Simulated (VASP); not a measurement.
# S (I4/mmm) in VASP: single point with PBE

Aim: the single point of S with PBE.

Everything below comes from runs of VASP 6.6.1. Logs are shortened: lines on timing, memory, paths and dates and some standing lists are left out, and cuts for length are marked.

## Step 1: The cell of the first run

The structure is tetragonal, space group I4/mmm (No. 139). The conventional cell has a = 2.863 Å, b = 2.863 Å, c = 3.868 Å, α = 90.00°, β = 90.00°, γ = 90.00°. Within 3.7 Å of S (site symmetry 4/mmm) lie 12 S at 2.80 to 2.86 Å.

## Step 2: Single point, PBE

INCAR

```
PREC = Accurate ; ENCUT = 500
EDIFF = 1E-6 ; ISMEAR = -1
SIGMA = 0.03 ; LREAL = False
LASPH = True ; NELM = 120
ALGO = Normal ; ISIF = 2
LWAVE = False ; LCHARG = False
GGA = PE ; NBANDS = 9
GGA_COMPAT = False
```

KPOINTS

```
Automatic mesh
0
Gamma
  16 16 16
```

POSCAR

```
S
1.0
    0.0000000000      2.0245581233      1.9341397516
    2.0245581233      0.0000000000      1.9341397516
    2.0245581233      2.0245581233      0.0000000000
S
1
Direct
    0.0000000000      0.0000000000      0.0000000000
```

Potentials or basis: VASP PAW PBE potentials, release 64 (S).

Command:

```sh
$ cat potpaw_PBE.64/S/POTCAR > POTCAR
$ mpirun -np 1 vasp_std > vasp.out
```

OUTCAR:

```text
PREC = Accurate
   ENCUT = 500
   EDIFF = 1E-6
   ISMEAR = -1
   LREAL = False
   LASPH = True
   NELM = 120
   ISIF = 2
   GGA = PE

 ion  position               nearest neighbor table
   1  0.000  0.000  0.000-

  LATTYP: Found a body centered tetragonal cell.
 ALAT       =     2.8631575558
 C/A-ratio  =     1.3510536629

  Lattice vectors:

 A1 = (   0.0000000000,  -2.0245581233,  -1.9341397516)
 A2 = (   0.0000000000,   2.0245581233,  -1.9341397516)
 A3 = (   2.0245581233,   0.0000000000,   1.9341397516)

Analysis of symmetry for initial positions (statically):
=====================================================================
 Subroutine PRICEL returns:
 Original cell was already a primitive cell.

 Routine SETGRP: Setting up the symmetry group for a
 body centered tetragonal supercell.

 Subroutine GETGRP returns: Found 16 space group operations
 (whereof 16 operations were pure point group operations)
 out of a pool of 16 trial point group operations.

The static configuration has the point symmetry D_4h.

Analysis of symmetry for dynamics (positions and initial velocities):
=====================================================================
 Subroutine PRICEL returns:
 Original cell was already a primitive cell.

 Routine SETGRP: Setting up the symmetry group for a
 body centered tetragonal supercell.

 Subroutine GETGRP returns: Found 16 space group operations
 (whereof 16 operations were pure point group operations)
 out of a pool of 16 trial point group operations.

The dynamic configuration has the point symmetry D_4h.

 Subroutine INISYM returns: Found 16 space group operations
 (whereof 16 operations are pure point group operations),
 and found     1 'primitive' translations

----------------------------------------------------------------------------------------

                                     Primitive cell

  volume of cell :      15.8554

  direct lattice vectors                    reciprocal lattice vectors
     0.000000000  2.024558123  1.934139752    -0.246967471  0.246967471  0.258512861
     2.024558123  0.000000000  1.934139752     0.246967471 -0.246967471  0.258512861
     2.024558123  2.024558123  0.000000000     0.246967471  0.246967471 -0.258512861

  length of vectors
     2.799952173  2.799952173  2.863157556     0.434528207  0.434528207  0.434528207

  position of ions in fractional coordinates (direct lattice)
     0.000000000  0.000000000  0.000000000

  ion indices of the primitive-cell ions
   primitive index   ion index
                 1           1

----------------------------------------------------------------------------------------

 KPOINTS: Automatic mesh

Automatic generation of k-mesh.
 Grid dimensions read from file:
 generate k-points for:   16   16   16

 Generating k-lattice:

  Cartesian coordinates                     Fractional coordinates (reciprocal lattice)
    -0.015435467  0.015435467  0.016157054     0.062500000  0.000000000  0.000000000
     0.015435467 -0.015435467  0.016157054     0.000000000  0.062500000  0.000000000
     0.015435467  0.015435467 -0.016157054     0.000000000  0.000000000  0.062500000

  Length of vectors
     0.027158013  0.027158013  0.027158013

  Shift w.r.t. Gamma in fractional coordinates (k-lattice)
     0.000000000  0.000000000  0.000000000

 Subroutine IBZKPT returns following result:
 ===========================================

 Found    349 irreducible k-points:

 Following reciprocal coordinates:
            Coordinates               Weight
  0.000000  0.000000  0.000000      1.000000
  0.062500 -0.000000  0.000000      8.000000
  0.125000 -0.000000  0.000000      8.000000
  0.187500 -0.000000  0.000000      8.000000
  0.250000 -0.000000  0.000000      8.000000
  0.312500 -0.000000  0.000000      8.000000
[... 16 lines left out ...]
 -0.125000  0.062500  0.000000      8.000000
 -0.062500  0.062500  0.000000      4.000000
 [... further k-points ...]
   k-points           NKPTS =    349   k-points in BZ     NKDIM =    349   number of bands    NBANDS=      9
   number of dos      NEDOS =    301   number of ions     NIONS =      1
   total plane-waves  NPLWV =   9600
   dimension x,y,z NGX =    20 NGY =   20 NGZ =   24
   dimension x,y,z NGXF=    40 NGYF=   40 NGZF=   48
   ions per type =               1
   NGX,Y,Z   is equivalent  to a cutoff of  11.87, 11.87, 13.94 a.u.
   NGXF,Y,Z  is equivalent  to a cutoff of  23.75, 23.75, 27.87 a.u.
 SYSTEM =  unknown system
   PREC   = accura    normal or accurate (medium, high low for compatibility)
   ISTART =      0    job   : 0-new  1-cont  2-samecut
   ICHARG =      2    charge: 1-file 2-atom 10-const
   ISPIN  =      1    spin polarized calculation?
   LNONCOLLINEAR =      F non collinear calculations
   LSORBIT =      F    spin-orbit coupling
   LASPH  =      T    aspherical Exc in radial PAW
   ENCUT  =  500.0 eV  36.75 Ry    6.06 a.u.   5.10  5.10  5.22*2*pi/ulx,y,z
   NELM   =    120;   NELMIN=  2; NELMDL= -5     # of ELM steps
   EDIFF  = 0.1E-05   stopping-criterion for ELM
   LREAL  =      F    real-space projection
   EDIFFG = 0.1E-04   stopping-criterion for IOM
   NSW    =      0    number of steps for IOM
   IBRION =     -1    ionic relax: 0-MD 1-quasi-New 2-CG
   NFREE  =      0    steps in history (QN), initial steepest desc. (CG)
   ISIF   =      2    stress and relaxation
   ISYM   =      2    0-nonsym 1-usesym 2-fastsym
   POTIM  = 0.5000    time-step for ionic-motion
   TEBEG  =    0.0;   TEEND  =   0.0 temperature during run
   PSTRESS=    0.0 pullay stress
   NELECT =       6.0000    total number of electrons
   NUPDOWN=      -1.0000    fix difference up-down
   EMIN   =  10.00;   EMAX   =-10.00  energy-range for DOS
   EFERMI =   0.00;   METHOD = LEGACY
   ISMEAR =    -1;   SIGMA  =   0.03  broadening in eV -4-tet -1-fermi 0-gaus
   EFERMI_NEDOS =   21; number of points for ismear=-14 and -15
   IALGO  =     38    algorithm
   IMIX   =      4    mixing-type and parameters
     AMIX     =   0.40;   BMIX     =  1.00
     AMIX_MAG =   1.60;   BMIX_MAG =  1.00
  volume/ion in A,a.u.               =      15.86       107.00
  Fermi-wavevector in a.u.,A,eV,Ry     =   1.184129  2.237680 19.077575  1.402162
  Thomas-Fermi vector in A             =   2.320350
   LORBIT       =      0    0 simple, 1 ext, 2 COOP (PROOUT), +10 PAW based schemes
   GGA     = PE    functional components
   LHFCALC =     F    Hartree Fock is set to
   AEXX    =    0.0000 exact exchange contribution
   IVDW    =     0    specifies the selected vdW correction
   LEPSILON=     F    determine dielectric tensor
   LRPA    =     F    only Hartree local field effects (RPA)
 non-spin polarized calculation
  energy-cutoff  :      500.00
  volume of cell :       15.86
 maximum number of plane-waves:       428
   NGX = 11   NGY = 11   NGZ = 11

 number of electron       6.0000000 magnetization

 Free energy of the ion-electron system (eV)
  ---------------------------------------------------
  ext. energy  EPLUGINS =         0.00000000
  ---------------------------------------------------
  free energy    TOTEN  =        -2.83884407 eV

  energy without entropy =       -2.83637141  energy(sigma->0) =       -2.83760774

 E-fermi :   7.4393     XC(G=0): -11.1693

 val. band max:        7.4314081196   @ k =   0.3750   0.3125   0.0625
 cond. band min:       7.4399646181   @ k =   0.5000  -0.0000   0.3125
 fundamental gap:      0.0085564985
 Fermi energy:         7.4392962405

 k-point     1 :       0.0000    0.0000    0.0000
  band No.  band energies     occupation
      1      -9.2733      2.00000
      2      10.6037      0.00000
      3      10.6037      0.00000
      4      10.6200      0.00000
      5      19.3661      0.00000
      6      19.3661      0.00000
      7      19.9657      0.00000
      8      21.7880      0.00000
      9      24.1445      0.00000

 k-point     2 :       0.0625   -0.0000    0.0000
  band No.  band energies     occupation
      1      -9.1809      2.00000
      2      10.0867      0.00000
      3      10.5176      0.00000
      4      10.5602      0.00000
      5      19.2988      0.00000
      6      19.5284      0.00000
      7      20.0037      0.00000
      8      22.0994      0.00000
      9      23.8970      0.00000

 k-point     3 :       0.1250   -0.0000    0.0000
  band No.  band energies     occupation
      1      -8.9055      2.00000
      2       8.7566      0.00000
      3      10.2895      0.00000
      4      10.4158      0.00000
      5      18.8786      0.00000
      6      19.8858      0.00000
      7      20.3249      0.00000
      8      22.9883      0.00000
      9      23.4568      0.00000

 k-point     4 :       0.1875   -0.0000    0.0000
  band No.  band energies     occupation
      1      -8.4534      2.00000
      2       7.0248      2.00000
      3       9.9869      0.00000
      4      10.2222      0.00000
      5      18.2999      0.00000
      6      20.0291      0.00000
      7      20.6782      0.00000
      8      23.4770      0.00000
      9      24.0034      0.00000
[... 205 lines left out ...]
 k-point    22 :      -0.1875    0.0625    0.0000
  band No.  band energies     occupation
      1      -8.2074      2.00000
      2       6.5185      2.00000
      3       9.4033      0.00000
      4      10.1219      0.00000
      5      18.4114      0.00000
      6      19.9666      0.00000
      7      20.5632      0.00000
      8      22.6344      0.00000
      9      23.3491      0.00000

 k-point    23 :      -0.1250    0.0625    0.0000
  band No.  band energies     occupation
      1      -8.7079      2.00000
      2       8.2592      0.00000
      3       9.6811      0.00000
      4      10.3943      0.00000
      5      18.8087      0.00000
      6      19.9358      0.00000
      7      20.6066      0.00000
      8      22.5304      0.00000
      9      22.9629      0.00000

 k-point    24 :      -0.0625    0.0625    0.0000
  band No.  band energies     occupation
      1      -9.0351      2.00000
      2       9.5827      0.00000
      3      10.0750      0.00000
      4      10.5441      0.00000
      5      19.0564      0.00000
      6      19.6190      0.00000
      7      20.4034      0.00000
      8      22.5108      0.00000
      9      23.1718      0.00000

 [... further k-points ...]

------------------------ aborting loop because EDIFF is reached ----------------------------------------

  FORCE on cell =-STRESS in cart. coord.  units (eV):
  Direction    XX          YY          ZZ          XY          YZ          ZX
  --------------------------------------------------------------------------------------
  -------------------------------------------------------------------------------------
  Total        0.0832341      0.0832341     -0.2053209      0.0000000     -0.0000000      0.0000000
  in kB        8.4107275      8.4107275    -20.7474838      0.0000000     -0.0000000      0.0000000
  external PRESSURE =      -1.3086763 kB  Pullay stress =       0.0000000 kB

 VOLUME and BASIS-vectors are now :
 -----------------------------------------------------------------------------
  energy-cutoff  :      500.00
  volume of cell :       15.86
      direct lattice vectors                 reciprocal lattice vectors
     0.000000000  2.024558123  1.934139752    -0.246967471  0.246967471  0.258512861
     2.024558123  0.000000000  1.934139752     0.246967471 -0.246967471  0.258512861
     2.024558123  2.024558123  0.000000000     0.246967471  0.246967471 -0.258512861

 POSITION                                       TOTAL-FORCE (eV/Angst)
 -----------------------------------------------------------------------------------
      0.00000      0.00000      0.00000         0.000000     -0.000000      0.000000
 -----------------------------------------------------------------------------------
    total drift:                                0.000000     -0.000000     -0.000000

  FREE ENERGIE OF THE ION-ELECTRON SYSTEM (eV)
  ---------------------------------------------------
  free  energy   TOTEN  =        -2.8388440725 eV

  energy  without entropy=       -2.8363714122  energy(sigma->0) =       -2.83760774
```

It took 21 s on 1 thread of Intel Xeon 8481C, shared host; peak memory 0.15 GiB.

What came out:

```
Free energy            : -2.8388 eV
Pressure               : -0.1 GPa
Band gap on the k mesh : zero (bands 3 and 4 overlap by 5.91 eV)
```

Stress tensor (GPa, compression positive):
```
 0.84  0.00  0.00
 0.00  0.84  0.00
 0.00  0.00 -2.07
```
